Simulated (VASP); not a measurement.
TiSe, 2 atoms in the cell. Symmetry: Pm-3m, No. 221, cubic system. Conventional cell: a = 3.204 Å, b = 3.204 Å, c = 3.204 Å, α = 90.00°, β = 90.00°, γ = 90.00°. Within 3.7 Å of Ti (site symmetry m-3m) lie 8 Se at 2.77 Å and 6 Ti at 3.20 Å. Within 3.7 Å of Se (site symmetry m-3m) lie 8 Ti at 2.77 Å and 6 Se at 3.20 Å. 

* Program: VASP 6.6.1
* Task: relaxation of cell and atoms
* Functional: B3LYP
* Potentials or basis: VASP PAW PBE potentials, release 64 (Ti_sv, Se)
* Cutoff: 500 eV
* k mesh: 4 × 4 × 4
* Occupations: fermi-dirac, width 0.05 eV
* Spin: no spin polarisation
* Dipole correction: no
* Grid for exact exchange (PRECFOCK): Normal
* Further INCAR settings: ALGO = Normal; EDIFF = 1e-07; IBRION = 2; EDIFFG = -0.01; NSW = 60; ISIF = 3
* Share of exact exchange: 0.2

Potentials or basis: VASP PAW PBE potentials, release 64 (Ti_sv, Se).

Run with:

```sh
$ cat potpaw_PBE.64/Ti_sv/POTCAR potpaw_PBE.64/Se/POTCAR > POTCAR
$ cp INCAR.step1 INCAR
$ mpirun -np 1 vasp_std > vasp.out
$ cp INCAR.step2 INCAR
$ mpirun -np 1 vasp_std > vasp.out
```

Hardware: 1 thread of Oxide Virtual Turin-like Processor, on a shared host.

Problem. How long does it take, and how much memory?

Solution. Wall time 32 min on 1 thread of Oxide Virtual Turin-like Processor, on a shared host, peak memory 0.12 GiB. Counts: k points 10, ion steps 3.
